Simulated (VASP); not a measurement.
## HfO2: vibrations by perturbation theory with PBE

HfO2:

```
CELL_PARAMETERS angstrom
0.00000 2.54850 2.54850
2.54850 0.00000 2.54850
2.54850 2.54850 0.00000
ATOMIC_POSITIONS crystal
Hf 0.00000 0.00000 0.00000
O 0.25000 0.25000 0.25000
O 0.75000 0.75000 0.75000
```

| Item | Value |
| --- | --- |
| Program | VASP 6.6.1 |
| Task | vibrations by perturbation theory |
| Functional | PBE |
| Potentials or basis | VASP PAW PBE potentials, release 64 (Hf_pv, O) |
| Cutoff | 600 eV |
| k mesh | 8 × 8 × 8 |
| Occupations | gaussian, width 0.01 eV |
| Spin | no spin polarisation |
| Dipole correction | no |
| Further INCAR settings | ALGO = Normal; EDIFF = 1e-08; IBRION = 8; NSW = 1 |

| Property | Result |
| --- | --- |
| Electronic dielectric tensor (diagonal) | 5.26 |
| Born charges (mean of the diagonal) | Hf +5.51; O -2.76 e |
| Highest phonon frequency at Γ, LO-TO splitting left out | 559 cm⁻¹ |

Phonon frequencies in cm⁻¹ (negative: imaginary):
```csv
q point,frequencies
"(0.000, 0.000, 0.000)",0 0 0 209 209 209 559 559 559
```

Electronic dielectric tensor:
```
5.26 0.00 0.00
0.00 5.26 0.00
0.00 0.00 5.26
```

Born effective charge tensors (e):
atom 1, Hf
```
5.51 0.00 0.00
0.00 5.51 0.00
0.00 0.00 5.51
```
atom 2, O
```
-2.76  0.00  0.00
 0.00 -2.76  0.00
 0.00  0.00 -2.76
```
atom 3, O
```
-2.76  0.00  0.00
 0.00 -2.76  0.00
 0.00  0.00 -2.76
```

Wall time 10 min on 1 thread of Intel Xeon 8481C, with other jobs on the host, peak memory 0.34 GiB.

Caveat: the cell stands under pressure or tension, which shifts response properties.
